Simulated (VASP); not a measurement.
# TiB2 (P6/mmm) in VASP: single point with PBE

Aim: the single point of TiB2 with PBE.

Program: VASP 6.6.1. These are calculated values, not measurements. Logs are shortened: lines on timing, memory, paths and dates and some standing lists are left out, and cuts for length are marked.

### 1 The cell of the first run

Symmetry: P6/mmm, No. 191, hexagonal system. The conventional cell has a = 3.029 Å, b = 3.029 Å, c = 3.228 Å, α = 90.00°, β = 90.00°, γ = 120.00°. Within 3.1 Å of Ti (site symmetry 6/mmm) lie 12 B at 2.38 Å and 6 Ti at 3.03 Å. Within 2.4 Å of B (site symmetry -6m2) lie 3 B at 1.75 Å and 6 Ti at 2.38 Å.

### 2 Single point, PBE

INCAR reads:

```
SYSTEM = TiB2
PREC     = Accurate       ! precision mode
ENCUT    = 500            ! plane-wave cutoff, eV
EDIFF    = 1E-6           ! SCF threshold, eV
ISMEAR   = -1             ! smearing method
SIGMA    = 0.15           ! smearing width, eV
LREAL    = .FALSE.        ! projectors in reciprocal space
LASPH    = .TRUE.         ! aspherical terms in the spheres
NELM     = 120            ! most SCF steps
ALGO     = Normal         ! electronic algorithm
ISIF     = 2              ! what is computed and relaxed
LWAVE    = .FALSE.        ! write WAVECAR
LCHARG   = .TRUE.         ! write CHGCAR
GGA      = PE             ! functional
LELF     = .TRUE.         ! ELF
LVHAR    = .TRUE.       
NBANDS   = 16             ! bands
GGA_COMPAT= .FALSE.
```

KPOINTS reads:

```
Automatic mesh
0
G
  10 10 9
  0 0 0
```

POSCAR reads:

```
TiB2
1.0
    3.0292000000      0.0000000000      0.0000000000
   -1.5146000000      2.6233600000      0.0000000000
    0.0000000000      0.0000000000      3.2284000000
Ti B
1 2
Direct
    0.0000000000      0.0000000000      0.0000000000
    0.3333333333      0.6666666667      0.5000000000
    0.6666666667      0.3333333333      0.5000000000
```

Potentials or basis: VASP PAW PBE potentials, release 64 (Ti_sv, B).

Run with:

```console
$ cat potpaw_PBE.64/Ti_sv/POTCAR potpaw_PBE.64/B/POTCAR > POTCAR
$ mpirun -np 1 vasp_std > vasp.out
```

OUTCAR:

```text
SYSTEM = TiB2
   PREC = Accurate
   ENCUT = 500
   EDIFF = 1E-6
   ISMEAR = -1
   LREAL = .FALSE.
   LASPH = .TRUE.
   NELM = 120
   ISIF = 2
   GGA = PE

 ion  position               nearest neighbor table
   1  0.000  0.000  0.000-   2 2.38   2 2.38   3 2.38   3 2.38   2 2.38   3 2.38   2 2.38   3 2.38
                             3 2.38   3 2.38   2 2.38   2 2.38
   2  0.333  0.667  0.500-   3 1.75   3 1.75   3 1.75   1 2.38   1 2.38   1 2.38   1 2.38   1 2.38
                             1 2.38
   3  0.667  0.333  0.500-   2 1.75   2 1.75   2 1.75   1 2.38   1 2.38   1 2.38   1 2.38   1 2.38
                             1 2.38

  LATTYP: Found a hexagonal cell.
 ALAT       =     3.0292000000
 C/A-ratio  =     1.0657599366

  Lattice vectors:

 A1 = (   3.0292000000,   0.0000000000,   0.0000000000)
 A2 = (  -1.5146000000,   2.6233600000,   0.0000000000)
 A3 = (   0.0000000000,   0.0000000000,   3.2284000000)

Analysis of symmetry for initial positions (statically):
=====================================================================
 Subroutine PRICEL returns:
 Original cell was already a primitive cell.

 Routine SETGRP: Setting up the symmetry group for a
 hexagonal supercell.

 Subroutine GETGRP returns: Found 24 space group operations
 (whereof 24 operations were pure point group operations)
 out of a pool of 24 trial point group operations.

The static configuration has the point symmetry D_6h.

Analysis of symmetry for dynamics (positions and initial velocities):
=====================================================================
 Subroutine PRICEL returns:
 Original cell was already a primitive cell.

 Routine SETGRP: Setting up the symmetry group for a
 hexagonal supercell.

 Subroutine GETGRP returns: Found 24 space group operations
 (whereof 24 operations were pure point group operations)
 out of a pool of 24 trial point group operations.

The dynamic configuration has the point symmetry D_6h.

 Subroutine INISYM returns: Found 24 space group operations
 (whereof 24 operations are pure point group operations),
 and found     1 'primitive' translations

----------------------------------------------------------------------------------------

                                     Primitive cell

  volume of cell :      25.6551

  direct lattice vectors                    reciprocal lattice vectors
     3.029200000  0.000000000  0.000000000     0.330120164  0.190595267  0.000000000
    -1.514600000  2.623360000  0.000000000     0.000000000  0.381190534  0.000000000
     0.000000000  0.000000000  3.228400000     0.000000000  0.000000000  0.309750960

  length of vectors
     3.029200000  3.029196403  3.228400000     0.381190082  0.381190534  0.309750960

  position of ions in fractional coordinates (direct lattice)
     0.000000000  0.000000000  0.000000000
     0.333333333  0.666666667  0.500000000
     0.666666667  0.333333333  0.500000000

  ion indices of the primitive-cell ions
   primitive index   ion index
                 1           1
                 2           2
                 3           3

----------------------------------------------------------------------------------------

 KPOINTS: Automatic mesh

Automatic generation of k-mesh.
 Grid dimensions read from file:
 generate k-points for:   10   10    9

 Generating k-lattice:

  Cartesian coordinates                     Fractional coordinates (reciprocal lattice)
     0.033012016  0.019059527  0.000000000     0.100000000  0.000000000  0.000000000
     0.000000000  0.038119053  0.000000000     0.000000000  0.100000000  0.000000000
     0.000000000  0.000000000  0.034416773     0.000000000  0.000000000  0.111111111

  Length of vectors
     0.038119008  0.038119053  0.034416773

  Shift w.r.t. Gamma in fractional coordinates (k-lattice)
     0.000000000  0.000000000  0.000000000

 Subroutine IBZKPT returns following result:
 ===========================================

 Found     70 irreducible k-points:

 Following reciprocal coordinates:
            Coordinates               Weight
  0.000000  0.000000  0.000000      1.000000
  0.100000  0.000000  0.000000      6.000000
  0.200000  0.000000  0.000000      6.000000
  0.300000  0.000000  0.000000      6.000000
  0.400000  0.000000  0.000000      6.000000
  0.500000  0.000000  0.000000      3.000000
[... 16 lines left out ...]
  0.300000  0.100000  0.111111     24.000000
  0.400000  0.100000  0.111111     24.000000
 [... further k-points ...]
   k-points           NKPTS =     70   k-points in BZ     NKDIM =     70   number of bands    NBANDS=     16
   number of dos      NEDOS =    301   number of ions     NIONS =      3
   total plane-waves  NPLWV =  13824
   dimension x,y,z NGX =    24 NGY =   24 NGZ =   24
   dimension x,y,z NGXF=    48 NGYF=   48 NGZF=   48
   ions per type =               1   2
   NGX,Y,Z   is equivalent  to a cutoff of  13.17, 13.17, 12.36 a.u.
   NGXF,Y,Z  is equivalent  to a cutoff of  26.34, 26.34, 24.72 a.u.
 SYSTEM =  TiB2
   PREC   = accura    normal or accurate (medium, high low for compatibility)
   ISTART =      0    job   : 0-new  1-cont  2-samecut
   ICHARG =      2    charge: 1-file 2-atom 10-const
   ISPIN  =      1    spin polarized calculation?
   LNONCOLLINEAR =      F non collinear calculations
   LSORBIT =      F    spin-orbit coupling
   LASPH  =      T    aspherical Exc in radial PAW
   ENCUT  =  500.0 eV  36.75 Ry    6.06 a.u.   5.52  5.52  5.89*2*pi/ulx,y,z
   NELM   =    120;   NELMIN=  2; NELMDL= -5     # of ELM steps
   EDIFF  = 0.1E-05   stopping-criterion for ELM
   LREAL  =      F    real-space projection
   EDIFFG = 0.1E-04   stopping-criterion for IOM
   NSW    =      0    number of steps for IOM
   IBRION =     -1    ionic relax: 0-MD 1-quasi-New 2-CG
   NFREE  =      0    steps in history (QN), initial steepest desc. (CG)
   ISIF   =      2    stress and relaxation
   ISYM   =      2    0-nonsym 1-usesym 2-fastsym
   POTIM  = 0.5000    time-step for ionic-motion
   TEBEG  =    0.0;   TEEND  =   0.0 temperature during run
   PSTRESS=    0.0 pullay stress
   NELECT =      18.0000    total number of electrons
   NUPDOWN=      -1.0000    fix difference up-down
   EMIN   =  10.00;   EMAX   =-10.00  energy-range for DOS
   EFERMI =   0.00;   METHOD = LEGACY
   ISMEAR =    -1;   SIGMA  =   0.15  broadening in eV -4-tet -1-fermi 0-gaus
   EFERMI_NEDOS =   21; number of points for ismear=-14 and -15
   IALGO  =     38    algorithm
   IMIX   =      4    mixing-type and parameters
     AMIX     =   0.40;   BMIX     =  1.00
     AMIX_MAG =   1.60;   BMIX_MAG =  1.00
  volume/ion in A,a.u.               =       8.55        57.71
  Fermi-wavevector in a.u.,A,eV,Ry     =   1.454704  2.748992 28.792152  2.116163
  Thomas-Fermi vector in A             =   2.571824
   LORBIT       =      0    0 simple, 1 ext, 2 COOP (PROOUT), +10 PAW based schemes
   GGA     = PE    functional components
   LHFCALC =     F    Hartree Fock is set to
   AEXX    =    0.0000 exact exchange contribution
   IVDW    =     0    specifies the selected vdW correction
   LEPSILON=     F    determine dielectric tensor
   LRPA    =     F    only Hartree local field effects (RPA)
 non-spin polarized calculation
  energy-cutoff  :      500.00
  volume of cell :       25.66
 maximum number of plane-waves:       678
 NGX is ok and might be reduce to    24

 number of electron      18.0000003 magnetization

 Free energy of the ion-electron system (eV)
  ---------------------------------------------------
  ext. energy  EPLUGINS =         0.00000000
  ---------------------------------------------------
  free energy    TOTEN  =       -24.44195837 eV

  energy without entropy =      -24.40947144  energy(sigma->0) =      -24.42571490

 E-fermi :   9.9618     XC(G=0): -12.7683

 val. band max:        9.9589572351   @ k =   0.4000   0.2000   0.0000
 cond. band min:       9.9796998672   @ k =   0.1000   0.0000   0.4444
 fundamental gap:      0.0207426321
 Fermi energy:         9.9618423024

 k-point     1 :       0.0000    0.0000    0.0000
  band No.  band energies     occupation
      1     -46.9557      2.00000
      2     -23.3056      2.00000
      3     -22.9936      2.00000
      4     -22.9935      2.00000
      5      -3.5078      2.00000
      6       7.3989      2.00000
[... 8 lines left out ...]
     15      15.7690      0.00000
     16      16.9203      0.00000

 k-point     2 :       0.1000    0.0000    0.0000
  band No.  band energies     occupation
      1     -46.9505      2.00000
      2     -23.2990      2.00000
      3     -23.0332      2.00000
      4     -23.0025      2.00000
      5      -3.3157      2.00000
      6       6.8542      2.00000
[... 8 lines left out ...]
     15      16.8530      0.00000
     16      17.5354      0.00000

 k-point     3 :       0.2000    0.0000    0.0000
  band No.  band energies     occupation
      1     -46.9370      2.00000
      2     -23.2818      2.00000
      3     -23.1358      2.00000
      4     -23.0260      2.00000
      5      -2.7548      2.00000
      6       5.5329      2.00000
[... 8 lines left out ...]
     15      17.8408      0.00000
     16      18.9608      0.00000

 k-point     4 :       0.3000    0.0000    0.0000
  band No.  band energies     occupation
      1     -46.9201      2.00000
      2     -23.2606      2.00000
      3     -23.2604      2.00000
      4     -23.0548      2.00000
      5      -1.8652      2.00000
      6       3.9135      2.00000
[... 8 lines left out ...]
     15      17.2979      0.00000
     16      19.0659      0.00000
[... 324 lines left out ...]
 k-point    22 :       0.2000    0.1000    0.1111
  band No.  band energies     occupation
      1     -46.9243      2.00000
      2     -23.2900      2.00000
      3     -23.2049      2.00000
      4     -23.0526      2.00000
      5      -2.0883      2.00000
      6       4.7496      2.00000
[... 8 lines left out ...]
     15      17.9892      0.00000
     16      19.3509      0.00000

 k-point    23 :       0.3000    0.1000    0.1111
  band No.  band energies     occupation
      1     -46.9091      2.00000
      2     -23.3094      2.00000
      3     -23.2693      2.00000
      4     -23.0858      2.00000
      5      -1.0892      2.00000
      6       3.1680      2.00000
[... 8 lines left out ...]
     15      18.2312      0.00000
     16      19.5796      0.00000

 k-point    24 :       0.4000    0.1000    0.1111
  band No.  band energies     occupation
      1     -46.8996      2.00000
      2     -23.3726      2.00000
      3     -23.2570      2.00000
      4     -23.1063      2.00000
      5       0.1540      2.00000
      6       1.6017      2.00000
[... 8 lines left out ...]
     15      18.5732      0.00000
     16      19.3183      0.00000

 [... further k-points ...]

------------------------ aborting loop because EDIFF is reached ----------------------------------------

  FORCE on cell =-STRESS in cart. coord.  units (eV):
  Direction    XX          YY          ZZ          XY          YZ          ZX
  --------------------------------------------------------------------------------------
  -------------------------------------------------------------------------------------
  Total        0.1478964      0.1478960     -0.0056827      0.0000000     -0.0000000      0.0000000
  in kB        9.2362385      9.2362093     -0.3548884      0.0000000     -0.0000000      0.0000000
  external PRESSURE =       6.0391865 kB  Pullay stress =       0.0000000 kB

 VOLUME and BASIS-vectors are now :
 -----------------------------------------------------------------------------
  energy-cutoff  :      500.00
  volume of cell :       25.66
      direct lattice vectors                 reciprocal lattice vectors
     3.029200000  0.000000000  0.000000000     0.330120164  0.190595267  0.000000000
    -1.514600000  2.623360000  0.000000000     0.000000000  0.381190534  0.000000000
     0.000000000  0.000000000  3.228400000     0.000000000  0.000000000  0.309750960

 POSITION                                       TOTAL-FORCE (eV/Angst)
 -----------------------------------------------------------------------------------
      0.00000      0.00000      0.00000         0.000000      0.000000      0.000000
     -0.00000      1.74891      1.61420         0.000000     -0.000000      0.000000
      1.51460      0.87445      1.61420        -0.000000      0.000000     -0.000000
 -----------------------------------------------------------------------------------
    total drift:                               -0.000000      0.000000      0.000000

  FREE ENERGIE OF THE ION-ELECTRON SYSTEM (eV)
  ---------------------------------------------------
  free  energy   TOTEN  =       -24.4419583691 eV

  energy  without entropy=      -24.4094714398  energy(sigma->0) =      -24.42571490
```

Run time: 15 s. Hardware: 1 thread of Intel Xeon 8481C, shared host; peak memory 0.16 GiB.

Results:

```yaml
Free_energy: -24.4420 eV
Pressure: 0.6 GPa
Band_gap_on_the_k_mesh: zero (bands 9 and 10 overlap by 0.35 eV)
```

The gap in the log of VASP goes by the Fermi energy; the results here count the filled bands.